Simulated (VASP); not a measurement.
A run of VASP 6.6.1 is set up as follows.

Contents of INCAR:

```
SYSTEM = Tl2SbBr2Cl
PREC = Accurate
ENCUT = 500
EDIFF = 1E-6
ISMEAR = 0
SIGMA = 0.15
LREAL = .False.
LASPH = .True.
NELM = 120
ALGO = Normal
ISIF = 2
LWAVE = .False.
LCHARG = .False.
GGA = PE
NBANDS = 35
GGA_COMPAT = .False.
```

KPOINTS

```
regular mesh
0
Gamma
  4 4 1
  0 0 0
```

File POSCAR:

```
Tl2SbBr2Cl
1.0
    3.7256079571      0.0000000000      0.0000000000
   -1.8628039785      3.2264711354      0.0000000000
    0.0000000000      0.0000000000     25.2084726613
Tl Sb Br Cl
2 1 2 1
Direct
    0.6666666667      0.3333333333      0.5483940258
    0.6666666667      0.3333333333      0.3425043713
    0.0000000000      0.0000000000      0.4501805484
    0.0000000000      0.0000000000      0.0583555024
    0.0000000000      0.0000000000      0.2632419595
    0.6666666667      0.3333333333      0.1429286126
```

Potentials or basis: VASP PAW PBE potentials, release 64 (Tl_d, Sb, Br, Cl).

Run with:

```sh
$ cat potpaw_PBE.64/Tl_d/POTCAR potpaw_PBE.64/Sb/POTCAR potpaw_PBE.64/Br/POTCAR potpaw_PBE.64/Cl/POTCAR > POTCAR
$ mpirun -np 1 vasp_std > vasp.out
```

Task: Estimate the largest force.

Result: 0.057 eV/Å.

Task: What does it give for the band gap on the k mesh?

Result: Zero (bands 26 and 27 overlap by 0.45 eV).

Forces in eV/Å, atoms in the order of the input:
```
Tl   0.000  0.000 -0.017
Tl   0.000  0.000 -0.014
Sb   0.000  0.000 -0.030
Br   0.000  0.000  0.040
Br   0.000  0.000  0.057
Cl   0.000  0.000 -0.037
```

Caveat: the k points lie up to 0.49 Å⁻¹ apart; there is no dipole correction, which matters where the two faces differ; spin-orbit coupling is left out, which moves the levels of the heavy elements.

The PBE single point behind this (6 atoms in its input) took 2.2 min on one MPI rank of Intel Xeon 8481C. The host was shared, so the time is rough.
